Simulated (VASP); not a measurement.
Here is a VASP 6.6.1 calculation.

Contents of INCAR:

```
SYSTEM = WS2
  PREC = Accurate
  ENCUT = 520
  EDIFF = 1E-6
  ISMEAR = 0
  SIGMA = 0.01
  LREAL = .FALSE.
  LASPH = .TRUE.
  NELM = 80
  ALGO = Normal
  ISIF = 2
  LWAVE = .FALSE.
  LCHARG = .FALSE.
  GGA = PE
  NBANDS = 35
```

Contents of KPOINTS:

```
regular mesh
0
G
  12 12 2
  0 0 0
```

File POSCAR:

```
WS2
1.0
    3.1699463127      0.0000000000      0.0000000000
   -1.5849731563      2.7452540355      0.0000000000
    0.0000000000      0.0000000000     12.4910707260
W S
2 4
Direct
    0.3333333333      0.6666666667      0.2500000000
    0.6666666667      0.3333333333      0.7500000000
    0.6666666667      0.3333333333      0.3751079121
    0.6666666667      0.3333333333      0.1248920879
    0.3333333333      0.6666666667      0.8751079121
    0.3333333333      0.6666666667      0.6248920879
```

Potentials or basis: VASP PAW PBE potentials, release 64 (W_sv, S).

The run is started by

```console
$ cat potpaw_PBE.64/W_sv/POTCAR potpaw_PBE.64/S/POTCAR > POTCAR
$ mpirun -np 1 vasp_std > vasp.out
```

Problem. What does it give for the pressure?

Solution. 3.2 GPa.

Problem. Predict the band gap on the k mesh.

Solution. 1.06 eV (least direct gap 1.78 eV).

Problem. Estimate the largest force.

Solution. 0.198 eV/Å.

Forces on the atoms (eV/Å):
```
W    0.000  0.000  0.000
W    0.000  0.000  0.000
S    0.000  0.000  0.198
S    0.000  0.000 -0.198
S    0.000  0.000  0.198
S    0.000  0.000 -0.198
```

Caveat: the cell stands under pressure; spin-orbit coupling is left out, which moves the levels of the heavy elements; this functional lacks dispersion, which binds layers or chains, so the pressure and a relaxed spacing across them are unreliable. A k mesh can miss the band edges.

The PBE single point behind this (6 atoms in its input) took 76 s of wall time on one MPI rank of Intel Xeon Platinum 8488C (Sapphire Rapids). The host was shared, so the time is rough.
